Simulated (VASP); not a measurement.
Here is a VASP 6.6.1 calculation.

INCAR

```
SYSTEM = Si
PREC = Accurate
ENCUT = 400
EDIFF = 1E-6
ISMEAR = -1
SIGMA = 0.1568
LREAL = Auto
LASPH = .TRUE.
NELM = 120
ALGO = Normal
ISIF = 2
LWAVE = .FALSE.
LCHARG = .FALSE.
GGA = PE
ISYM = -1
NBANDS = 56
GGA_COMPAT = .FALSE.
```

The input KPOINTS:

```
explicit points
1
Reciprocal
  0.25000000   0.25000000   0.25000000 1
```

File POSCAR:

```
Si
1.0
    7.2812860000      0.0138440000     -0.2431290000
    0.0138440000      7.4715990000     -0.0584000000
   -0.2431290000     -0.0584000000      7.1523540000
Si
20
Direct
    0.1650908954      0.1494768038      0.4747989025
    0.3029310699      0.6234369432     -0.2546811797
    0.7309486316      0.9631400401      0.0740995466
   -0.0273909069      0.2252951785      0.1476375071
    0.4027846598      0.9184332900      0.0835856469
   -0.1096490479      0.8955047237      0.5160482287
    0.1562867216      0.8909519426      0.7357067936
   -0.0329229465      0.6082763679      0.6300054243
   -0.3820037760      0.4323735733      0.7089982432
    0.5096872975      1.1873777862      0.4922738200
    0.5271622998      0.6498753459     -0.0290407657
    0.8813644446      0.2534496393      0.6304568699
    0.4639545641      1.1456325528      0.8535962776
    0.2691387257      0.4805980393      1.1117942924
    1.0016635056      0.5474918076      0.2562546496
    0.5621118361      0.8385535923      0.3756687964
    0.9002160082      0.6477862534     -0.0458268236
    0.4197891683      0.5315535883      0.4482674725
    0.0777939099     -0.1047302579      0.1127994655
    1.1563731914      0.2269931051     -0.0826663145
```

Potentials or basis: VASP PAW PBE potentials, release 64 (Si).

Run with:

```bash
$ cat potpaw_PBE.64/Si/POTCAR > POTCAR
$ mpirun -np 1 vasp_std > vasp.out
```

Task: Estimate the largest force.

Result: 2.280 eV/Å.

Task: Predict the pressure.

Result: -1.8 GPa.

Stress tensor (GPa, compression positive):
```
 0.11 -0.47  5.00
-0.47 -4.66  3.51
 5.00  3.51 -0.95
```

Caveat: the atoms stand as in a frame of molecular dynamics.

The PBE single point behind this (20 atoms in its input) took 55 s on one MPI rank of Intel Xeon 8259CL. The host was shared with other jobs, which can slow a run.
